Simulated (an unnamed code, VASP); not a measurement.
**Si2Ge3: VASP beside the unnamed code**

```
Si Ge
1.0
     2.95479    0.00000    0.00000
    -1.47740    2.55893    0.00000
     0.00000    0.00000   23.34190
Si Ge
4 6
Direct
  0.33333 0.66667 0.50000
  0.66667 0.33333 0.00000
  0.66667 0.33333 0.40000
  0.66667 0.33333 0.60000
  0.33333 0.66667 0.90000
  0.33333 0.66667 0.10000
  0.33333 0.66667 0.30000
  0.33333 0.66667 0.70000
  0.66667 0.33333 0.20000
  0.66667 0.33333 0.80000
```

Alike in both runs: task single point; functional PBE; k mesh 6 × 6 × 1; occupations gaussian, width 0.1 eV; no spin polarisation.

|  | VASP | unnamed code |
| --- | --- | --- |
| version | VASP 6.6.1 | unnamed code |
| potentials or method | VASP PAW PBE potentials, release 64 (Si, Ge_d) | scalar-relativistic, plane waves, PAW |
| plane-wave cutoff (eV) | 520 | 420 |
| valence electrons in the cell | 100 | 100 |

The unnamed code gave:

| Quantity | Value |
| --- | --- |
| gap on the k mesh at the Fermi level (eV) | none |
| pressure (GPa) | -1.3 |
| traceless stress, the component that is largest in VASP (GPa) | -5.16 |
| rms of the force components (eV/Å) | 0.200 |

Q: Which values does VASP return?

A: gap on the k mesh at the Fermi level (eV): none; pressure (GPa): -9.2; traceless stress, the component that is largest in VASP (GPa): -5.20; rms of the force components (eV/Å): 0.202.

Atom by atom the forces differ by 0.001 eV/Å (rms over components). A gap of «none» marks a metal or a gap that the smearing closes. One of these differences is far larger than is usual between the two programs; its cause wasn't traced.

The k mesh is coarse, so the values compare programs but aren't converged.

Run times:

|  | VASP | unnamed code |
| --- | --- | --- |
| wall time | not given | 7 s |
| run on | 1 core | 1 thread |
| processor | Intel Xeon 6975P-C (Granite Rapids) | Intel Xeon at 2.7 GHz |
| launch command | `mpirun -np 1 vasp_std > vasp.out` | `dft run input.yaml --threads 1 --pin off --max-ram 2560MiB --backend cpu --events-out ev --progress --plain --runs-dir out` |

Each time is that of a single run on a host shared with other jobs, which can slow it. A time includes anything else that the run computed. The unnamed code was a development build.
